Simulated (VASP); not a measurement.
# SiSn2Ge3 (P-3m1) in VASP: notebook, part 2 of 2

VASP 6.6.1. The steps go on from the part before.

## (3) Single point, PBE

This run uses another cell than the first one, of 21.88 Å³/atom.

The input, INCAR:

```
SYSTEM = SiSn2Ge3
  ALGO = Normal
  EDIFF = 1E-7
  ENCUT = 520
  GGA = PE
  ISIF = 2
  ISMEAR = 0
  LASPH = .True.
  LCHARG = .False.
  LREAL = .False.
  LWAVE = .False.
  NBANDS = 46
  NELM = 60
  PREC = Accurate
  SIGMA = 0.1
```

The input, KPOINTS:

```
k-points
0
Gamma
  6 6 4
  0 0 0
```

The input, POSCAR:

```
SiSn2Ge3
1.0
    5.0677939935      0.0000000000      0.0000000000
   -2.5338969967      4.3888383395      0.0000000000
    0.0000000000      0.0000000000      5.9021092227
Si Sn Ge
1 2 3
Direct
    0.0000000000      0.0000000000      0.0000000000
    0.3333333333      0.6666666667      0.0861757635
    0.6666666667      0.3333333333      0.9138242365
    0.3333333333      0.6666666667      0.5585496906
    0.6666666667      0.3333333333      0.4414503094
    0.0000000000      0.0000000000      0.5000000000
```

Potentials or basis: VASP PAW PBE potentials, release 64 (Si, Sn_d, Ge_d).

The run is started by

```sh
$ cat potpaw_PBE.64/Si/POTCAR potpaw_PBE.64/Sn_d/POTCAR potpaw_PBE.64/Ge_d/POTCAR > POTCAR
$ mpirun -np 1 vasp_std > vasp.out
```

OUTCAR:

```text
SYSTEM = SiSn2Ge3
   EDIFF = 1E-7
   ENCUT = 520
   GGA = PE
   ISIF = 2
   ISMEAR = 0
   LASPH = .True.
   LREAL = .False.
   NELM = 60
   PREC = Accurate

 ion  position               nearest neighbor table
   1  0.000  0.000  0.000-   6 2.95   6 2.95   2 2.97   3 2.97   2 2.97   3 2.97   3 2.97   2 2.97

   2  0.333  0.667  0.086-   4 2.79   1 2.97   1 2.97   1 2.97   3 3.10   3 3.10   3 3.10   4 3.11

   3  0.667  0.333  0.914-   5 2.79   1 2.97   1 2.97   1 2.97   2 3.10   2 3.10   2 3.10   5 3.11

   4  0.333  0.667  0.559-   2 2.79   2 3.11
   5  0.667  0.333  0.441-   3 2.79   3 3.11
   6  0.000  0.000  0.500-   1 2.95   1 2.95

  LATTYP: Found a hexagonal cell.
 ALAT       =     5.0677939935
 C/A-ratio  =     1.1646308493

  Lattice vectors:

 A1 = (   5.0677939935,   0.0000000000,   0.0000000000)
 A2 = (  -2.5338969967,   4.3888383395,   0.0000000000)
 A3 = (   0.0000000000,   0.0000000000,   5.9021092227)

Analysis of symmetry for initial positions (statically):
=====================================================================
 Subroutine PRICEL returns:
 Original cell was already a primitive cell.

 Routine SETGRP: Setting up the symmetry group for a
 hexagonal supercell.

 Subroutine GETGRP returns: Found 12 space group operations
 (whereof 12 operations were pure point group operations)
 out of a pool of 24 trial point group operations.

The static configuration has the point symmetry D_3d.

Analysis of symmetry for dynamics (positions and initial velocities):
=====================================================================
 Subroutine PRICEL returns:
 Original cell was already a primitive cell.

 Routine SETGRP: Setting up the symmetry group for a
 hexagonal supercell.

 Subroutine GETGRP returns: Found 12 space group operations
 (whereof 12 operations were pure point group operations)
[... 129 lines left out ...]
     AMIX_MAG =   1.60;   BMIX_MAG =  1.00
  volume/ion in A,a.u.               =      21.88       147.65
  Fermi-wavevector in a.u.,A,eV,Ry     =   1.352364  2.555597 24.883523  1.828887
  Thomas-Fermi vector in A             =   2.479709
   LORBIT       =      0    0 simple, 1 ext, 2 COOP (PROOUT), +10 PAW based schemes
   GGA     = PE    functional components
   LHFCALC =     F    Hartree Fock is set to
   AEXX    =    0.0000 exact exchange contribution
   IVDW    =     0    specifies the selected vdW correction
   LEPSILON=     F    determine dielectric tensor
   LRPA    =     F    only Hartree local field effects (RPA)
 non-spin polarized calculation
 Gauss-broadening in eV      SIGMA  =   0.10
  energy-cutoff  :      520.00
  volume of cell :      131.27
 maximum number of plane-waves:      3585
 NGX is ok and might be reduce to    40

 number of electron      74.0000015 magnetization

 Free energy of the ion-electron system (eV)
  ---------------------------------------------------
  ext. energy  EPLUGINS =         0.00000000
  ---------------------------------------------------
  free energy    TOTEN  =       -24.82463663 eV

  energy without entropy =      -24.81403785  energy(sigma->0) =      -24.81933724

 E-fermi :   7.0384     XC(G=0): -10.6550

 val. band max:        7.0340079799   @ k =   0.0000   0.0000   0.0000
 cond. band min:       7.0838982010   @ k =   0.1667   0.1667   0.2500
 fundamental gap:      0.0498902211
 Fermi energy:         7.0384045086

 k-point     1 :       0.0000    0.0000    0.0000
  band No.  band energies     occupation
      1     -17.5042      2.00000
      2     -17.5042      2.00000
      3     -17.4997      2.00000
      4     -17.4848      2.00000
      5     -17.4848      2.00000
      6     -17.4745      2.00000
[... 1165 lines left out ...]
     45      12.6829      0.00000
     46      12.6829      0.00000

------------------------ aborting loop because EDIFF is reached ----------------------------------------

  FORCE on cell =-STRESS in cart. coord.  units (eV):
  Direction    XX          YY          ZZ          XY          YZ          ZX
  --------------------------------------------------------------------------------------
  -------------------------------------------------------------------------------------
  Total        0.0610615      0.0610615     -0.1922596      0.0000000      0.0000000     -0.0000000
  in kB        0.7452501      0.7452501     -2.3465128      0.0000000      0.0000000     -0.0000000
  external PRESSURE =      -0.2853375 kB  Pullay stress =       0.0000000 kB

 VOLUME and BASIS-vectors are now :
 -----------------------------------------------------------------------------
  energy-cutoff  :      520.00
  volume of cell :      131.27
      direct lattice vectors                 reciprocal lattice vectors
     5.067793993  0.000000000  0.000000000     0.197324517  0.113925363  0.000000000
    -2.533896997  4.388838340  0.000000000     0.000000000  0.227850726  0.000000000
     0.000000000  0.000000000  5.902109223     0.000000000  0.000000000  0.169430955

 POSITION                                       TOTAL-FORCE (eV/Angst)
 -----------------------------------------------------------------------------------
      0.00000      0.00000      0.00000        -0.000000      0.000000      0.000000
     -0.00000      2.92589      0.50862        -0.000000      0.000000      0.031712
      2.53390      1.46295      5.39349         0.000000      0.000000     -0.031712
     -0.00000      2.92589      3.29662         0.000000      0.000000     -0.036307
      2.53390      1.46295      2.60549         0.000000     -0.000000      0.036307
      0.00000      0.00000      2.95105        -0.000000      0.000000      0.000000
 -----------------------------------------------------------------------------------
    total drift:                                0.000000     -0.000000      0.000000

  FREE ENERGIE OF THE ION-ELECTRON SYSTEM (eV)
  ---------------------------------------------------
  free  energy   TOTEN  =       -24.8246366313 eV

  energy  without entropy=      -24.8140378475  energy(sigma->0) =      -24.81933724
```

OSZICAR:

```text
N       E                     dE             d eps       ncg     rms          rms(c)
DAV:   1     0.782876749497E+03    0.78288E+03   -0.35494E+04  2590   0.368E+03
DAV:   2     0.140526960239E+03   -0.64235E+03   -0.62372E+03  2208   0.945E+02
DAV:   3    -0.128982355273E+02   -0.15343E+03   -0.15046E+03  2350   0.255E+02
DAV:   4    -0.246207384588E+02   -0.11723E+02   -0.11609E+02  2584   0.794E+01
DAV:   5    -0.249306847249E+02   -0.30995E+00   -0.30979E+00  2596   0.141E+01    0.369E+00
DAV:   6    -0.248438240311E+02    0.86861E-01   -0.26313E-01  2946   0.363E+00    0.206E+00
DAV:   7    -0.248258905708E+02    0.17933E-01   -0.86926E-02  2694   0.248E+00    0.436E-01
DAV:   8    -0.248245772100E+02    0.13134E-02   -0.13496E-02  2802   0.141E+00    0.114E-01
DAV:   9    -0.248246057849E+02   -0.28575E-04   -0.13039E-03  2864   0.428E-01    0.581E-02
DAV:  10    -0.248246308168E+02   -0.25032E-04   -0.19948E-04  3152   0.209E-01    0.281E-02
DAV:  11    -0.248246376384E+02   -0.68216E-05   -0.31345E-05  2716   0.127E-01    0.509E-03
DAV:  12    -0.248246364466E+02    0.11918E-05   -0.10545E-05  2842   0.712E-02    0.273E-03
DAV:  13    -0.248246365092E+02   -0.62613E-07   -0.37093E-06  2596   0.148E-02    0.117E-03
DAV:  14    -0.248246366669E+02   -0.15766E-06   -0.46653E-07  1848   0.639E-03    0.523E-04
DAV:  15    -0.248246366313E+02    0.35549E-07   -0.30598E-08  1428   0.931E-03
   1 F= -.24824637E+02 E0= -.24819337E+02  d E =-.105988E-01
```

stdout:

```text
POSCAR found type information on POSCAR SiSnGe
 POSCAR found :  3 types and       6 ions
 scaLAPACK will be used
 LDA part: xc-table for (Slater+PW92), standard interpolation
 POSCAR, INCAR and KPOINTS ok, starting setup
 FFT: planning ... GRIDC
 FFT: planning ... GRID_SOFT
 FFT: planning ... GRID
 WAVECAR not read
 entering main loop
```

Run time: 74 s. Hardware: 1 thread of Intel Xeon 6975P-C (Granite Rapids), shared host; peak memory 0.33 GiB.

Results:

```yaml
Free_energy: -24.8246 eV
Pressure: 0.0 GPa
Largest_force: 0.036 eV/Å
Band_gap_on_the_k_mesh: zero (bands 37 and 38 overlap by 2.85 eV)
```

Forces on the atoms (eV/Å):
```
Si   0.000  0.000  0.000
Sn   0.000  0.000  0.032
Sn   0.000  0.000 -0.032
Ge   0.000  0.000 -0.036
Ge   0.000  0.000  0.036
Ge   0.000  0.000  0.000
```

Levels at points of the mesh, in eV from the Fermi level:
| k point | band 34 | band 35 | band 36 | band 37 | band 38 | band 39 | band 40 | band 41 |
| --- | --- | --- | --- | --- | --- | --- | --- | --- |
| (0.00, 0.00, 0.00) | -2.84 | -2.59 | -1.55 | -0.56 | -0.52 | -0.52 | -0.51 | 0.00 |
| (0.50, 0.00, 0.00) | -3.00 | -2.21 | -1.45 | 1.05 | 1.07 | 1.87 | 2.86 | 2.93 |
| (0.00, 0.00, 0.50) | -1.97 | -1.97 | -1.82 | -1.82 | -1.67 | -1.67 | -1.51 | -1.01 |
| (0.50, 0.00, 0.50) | -0.26 | 0.09 | 0.21 | 0.69 | 1.81 | 1.84 | 2.61 | 2.87 |

Caveat: spin-orbit coupling is left out, which moves the levels of the heavy elements.

The gap in the log of VASP goes by the Fermi energy; the results here count the filled bands.